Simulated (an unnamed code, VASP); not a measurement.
One calculation of MgO, two programs

POSCAR

```
MgO
1.0
    3.2882172281      0.0000000000      0.0000000000
   -1.6441086140      2.8476796527      0.0000000000
    0.0000000000      0.0000000000      5.0847099375
Mg O
2 2
Direct
    0.3333333333      0.6666666667     -0.0083251743
    0.6666666667      0.3333333333      0.4916748257
    0.3333333333      0.6666666667      0.3833251743
    0.6666666667      0.3333333333      0.8833251743
```

File INCAR.step1:

```
PREC = Accurate
ENCUT = 520
EDIFF = 1E-5
ISMEAR = 0
SIGMA = 0.01
LREAL = F
LASPH = T
NELM = 80
ALGO = Normal
ISIF = 2
LWAVE = T
NBANDS = 16
GGA = PE
```

File INCAR.step2:

```
PREC = Accurate
ENCUT = 520
EDIFF = 1E-7
ISMEAR = 0
SIGMA = 0.01
LREAL = F
LASPH = T
NELM = 80
ALGO = Normal
ISIF = 2
LWAVE = F
LCHARG = T
GGA = PE
LHFCALC = T
HFSCREEN = 0.2079
PRECFOCK = Normal
LELF = T
LVHAR = T
NBANDS = 16
ISTART = 1
```

File KPOINTS:

```
Automatic mesh
0
Gamma
  6 6 4
```

Input for the unnamed code:

```yaml
crystal:
  lattice:
    - [3.2882172281, 0.0, 0.0]
    - [-1.644108614, 2.8476796527, 0.0]
    - [0.0, 0.0, 5.0847099375]
  atoms:
    - { symbol: Mg, position: [0.3333333333, 0.6666666667, -0.0083251743] }
    - { symbol: Mg, position: [0.6666666667, 0.3333333333, 0.4916748257] }
    - { symbol: O, position: [0.3333333333, 0.6666666667, 0.3833251743] }
    - { symbol: O, position: [0.6666666667, 0.3333333333, 0.8833251743] }
kpoints:
  mp_grid: { grid: [6, 6, 4] }
  band_path:
    path:
      - [0.0, 0.0, 0.0]
      - [0.5, 0.0, 0.0]
      - [0.3333333333, 0.3333333333, 0.0]
      - [0.0, 0.0, 0.5]
      - [0.5, 0.0, 0.5]
      - [0.3333333333, 0.3333333333, 0.5]
    npoints: 1
hamiltonian:
  xc: hse06
scf:
  occupations: { method: fixed }
  n_extra_bands: 5
output:
  forces: true
  stress: true
  eigenvalues: true
```

Change from the starting cell: uniaxial_z strain +1.0%.

Alike in both runs: task single point; functional HSE06; k mesh 6 × 6 × 4; no spin polarisation.

|  | VASP | unnamed code |
| --- | --- | --- |
| version | VASP 6.6.1 | unnamed code |
| potentials or method | VASP PAW PBE potentials, release 64 (Mg, O) | plane waves, PAW |
| plane-wave cutoff (eV) | 520 | 420 |
| occupations | gaussian, width 0.01 eV | fixed |
| valence electrons in the cell | 16 | 32 |

The unnamed code gave:

* gap on the k mesh at the Fermi level (eV): 5.14
* pressure (GPa): -1.1
* traceless stress, the component that is largest in VASP (GPa): -0.13

Question: Estimate VASP's values.

Answer: gap on the k mesh at the Fermi level (eV): 5.11; pressure (GPa): -1.2; traceless stress, the component that is largest in VASP (GPa): -0.11.

VASP's potentials hold 16 valence electrons a cell and the unnamed code's 32, so a difference there can come from the potentials and not from the codes. The unnamed code's warnings: stress exchange threshold loose, stress scf threshold loose.

How long it took:

- unnamed code: 44 s of wall time on 1 NVIDIA H100 GPU, with 2 threads of an AMD EPYC 7R13 (Zen 3).

Each run was timed once on a shared host, so it is rough. A time includes anything else that the run computed. The unnamed code was a development build. These times show the scale of the cost.
